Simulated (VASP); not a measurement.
Wanted: the native input for a VASP 6.6.1 run.

```
Task                   : single point
Functional             : PBE
Potentials or basis    : VASP PAW PBE potentials, release 64 (Sr_sv, Al, O)
Cutoff                 : 600 eV
k mesh                 : 6 × 6 × 4
Occupations            : gaussian, width 0.1 eV
Spin                   : collinear spin, ferromagnetic start
Starting moments       : [0.0, 0.0, 0.0, 1.0, 1.0] μB
Dipole correction      : no
Further INCAR settings : ALGO = Normal; EDIFF = 1e-06; NBANDS = 26
```

The structure of SrAl2O2 lies in POSCAR:

```
SrAl2O2
1.0
    3.9379397600      0.0000000000      0.0000000000
   -1.9689698800      3.4103558700      0.0000000000
    0.0000000000      0.0000000000      6.5568688900
Sr Al O
1 2 2
Direct
    0.0000000000      0.0000000000      0.0000000000
    0.3333333300      0.6666666700      0.6194559900
    0.6666666700      0.3333333300      0.3805440100
    0.3333333300      0.6666666700      0.2381086100
    0.6666666700      0.3333333300      0.7618913900
```

The cell was generated, and may not be a known phase.

One way to write it, as run:

INCAR

```
PREC = Accurate
ENCUT = 600
EDIFF = 1E-6
ISMEAR = 0
SIGMA = 0.1
LREAL = F
LASPH = T
NELM = 200
ALGO = Normal
ISIF = 2
LWAVE = F
LCHARG = F
ISPIN = 2
MAGMOM = 0 0 0 1 1
LORBIT = 11
GGA = PE
NBANDS = 26
GGA_COMPAT = F
```

KPOINTS

```
Automatic mesh
0
Gamma
  6 6 4
```

Potentials or basis: VASP PAW PBE potentials, release 64 (Sr_sv, Al, O).

Run with:

```sh
$ cat potpaw_PBE.64/Sr_sv/POTCAR potpaw_PBE.64/Al/POTCAR potpaw_PBE.64/O/POTCAR > POTCAR
$ mpirun -np 1 vasp_std > vasp.out
```

Results of the run:

```json
{"Pressure": "-3.9 GPa", "Largest force": "0.804 eV/Å", "Band gap on the k mesh": "zero (filled and empty bands overlap)", "Net moment": "0.00 μB per cell", "Valence electrons inside the program's atomic spheres": "Sr 8.00; Al 0.72; O 4.87"}
```

Caveat: the stress differs along the axes, from -7 to 3 GPa.

Run time: 2.1 min on 1 thread of Intel Xeon 8259CL, with other jobs on the host, peak memory 0.33 GiB.
